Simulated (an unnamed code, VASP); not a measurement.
ZrS in VASP and in the unnamed code

File INCAR:

```
SYSTEM = ZrS
PREC = Accurate
ENCUT = 520
EDIFF = 1E-6
ISMEAR = 0
SIGMA = 0.15
LREAL = .False.
LASPH = .True.
NELM = 80
ALGO = Normal
ISIF = 2
LWAVE = .False.
LCHARG = .False.
GGA = PS
NBANDS = 66
KPAR = 4
```

Contents of KPOINTS:

```
regular mesh
0
Gamma
  12 16 6
  0 0 0
```

File POSCAR:

```
ZrS
1.0
    5.1661506999      0.0000000000      0.0000000000
    0.0000000000      2.5830753500     -2.5830753500
    0.0000000000      9.8705463935      9.8705463935
Zr S
6 6
Direct
    0.0000000000      0.0000000000      0.1962583713
    0.5000000000      0.5000000000      0.3271060086
    0.0000000000      0.0000000000      0.4579536460
    0.5000000000      0.5000000000      0.5888012833
    0.0000000000      0.0000000000      0.7196489207
    0.5000000000      0.5000000000      0.0654107339
    0.5000000000      0.0000000000      0.1962583713
    0.0000000000      0.5000000000      0.3271060086
    0.5000000000      0.0000000000      0.4579536460
    0.0000000000      0.5000000000      0.5888012833
    0.5000000000      0.0000000000      0.7196489207
    0.0000000000      0.5000000000      0.0654107339
```

Input for the unnamed code:

```yaml
crystal:
  lattice:
    - [5.1661506999, 0.0, 0.0]
    - [0.0, 2.58307535, -2.58307535]
    - [0.0, 9.8705463935, 9.8705463935]
  atoms:
    - { symbol: Zr, position: [0.0, 0.0, 0.1962583713] }
    - { symbol: Zr, position: [0.5, 0.5, 0.3271060086] }
    - { symbol: Zr, position: [0.0, 0.0, 0.457953646] }
    - { symbol: Zr, position: [0.5, 0.5, 0.5888012833] }
    - { symbol: Zr, position: [0.0, 0.0, 0.7196489207] }
    - { symbol: Zr, position: [0.5, 0.5, 0.0654107339] }
    - { symbol: S, position: [0.5, 0.0, 0.1962583713] }
    - { symbol: S, position: [0.0, 0.5, 0.3271060086] }
    - { symbol: S, position: [0.5, 0.0, 0.457953646] }
    - { symbol: S, position: [0.0, 0.5, 0.5888012833] }
    - { symbol: S, position: [0.5, 0.0, 0.7196489207] }
    - { symbol: S, position: [0.0, 0.5, 0.0654107339] }
basis:
  ecutwfc: 420
kpoints:
  mp_grid: { grid: [12, 16, 6] }
hamiltonian:
  xc: pbesol
scf:
  occupations: { method: gaussian, width: 0.15 }
output:
  forces: true
  stress: true
  eigenvalues: true
```

Alike in both runs: task single point; functional PBEsol; k mesh 12 × 16 × 6; occupations gaussian, width 0.15 eV; no spin polarisation.

|  | VASP | unnamed code |
| --- | --- | --- |
| version | VASP 6.6.1 | unnamed code |
| potentials or method | VASP PAW PBE potentials, release 64 (Zr_sv, S) | scalar-relativistic, plane waves, PAW |
| plane-wave cutoff (eV) | 520 | 420 |
| valence electrons in the cell | 108 | 108 |

```csv
,VASP,unnamed code,unnamed code less VASP
gap on the k mesh at the Fermi level (eV),none,none,-
pressure (GPa),-3.5,-3.6,-0.14
"traceless stress, the component that is largest in VASP (GPa)",-1.34,-1.36,-0.025
rms of the force components (eV/Å),0.564,0.567,+0.0028
```

VASP's potentials were made for PBE, not for PBEsol. Atom by atom the forces differ by 0.006 eV/Å (rms over components). A gap of «none» marks a metal or a gap that the smearing closes.

Cost of the runs:

|  | VASP | unnamed code |
| --- | --- | --- |
| wall time | not given | 64 s |
| run on | 4 cores (one MPI rank each) | 2 threads |
| processor | Intel Xeon Platinum 8259CL (Skylake/Cascade Lake) | Intel Xeon 6975P-C (Granite Rapids) |
| launch command | `mpirun -np 4 vasp_std > vasp.out` | `dft run input.yaml --threads 2 --pin off --max-ram 5120MiB --backend cpu --events-out ev --progress --plain --runs-dir out` |

Each run was timed once on a host shared with other jobs, which can slow it. A time includes anything else that the run computed. The unnamed code was a development build.
